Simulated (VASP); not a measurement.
Runs of VASP 6.6.1 on Na. The structure is that of space group I4/mmm (No. 139), or close to it. The cells are those of the table. 

| cell | gap on the mesh (eV) | pressure (GPa) |
| --- | --- | --- |
| a = 3.650 Å, angles 118.6, 118.6, 92.5°, 1 atom | none | 0.3 |
| a = 3.743 Å, angles 122.5, 122.5, 85.8°, 1 atom | none | 0.3 |
| a = 3.620 Å, angles 118.0, 118.0, 93.4°, 1 atom | none | 0.6 |
| a = 3.714 Å, angles 123.1, 123.1, 84.8°, 1 atom | none | 0.5 |
| a = 3.652 Å, angles 117.5, 117.5, 94.4°, 1 atom | none | (a) |

Alike in all rows: task single point; level PBEsol; potentials or basis VASP PAW PBE potentials, release 64 (Na_pv); no spin polarisation; k mesh 16 × 16 × 16; cutoff (eV) 520; smearing gaussian 0.15 eV.

Problem. Estimate the missing entries.

Solution. (a) 0.2.

Caveats: the PAW data sets were made with another functional, which shifts forces and pressure a little.

A gap of «none» marks levels without a gap at the run's occupations.

Run times: 5 timed runs behind this (PBEsol single point) took 71 s to 1.8 min of wall time each (median 97 s), on one MPI rank of AMD EPYC 7R43 (Zen 3). Launch command: `mpirun -np 1 vasp_std > vasp.out`. The hosts were shared with other jobs, which can slow a run.
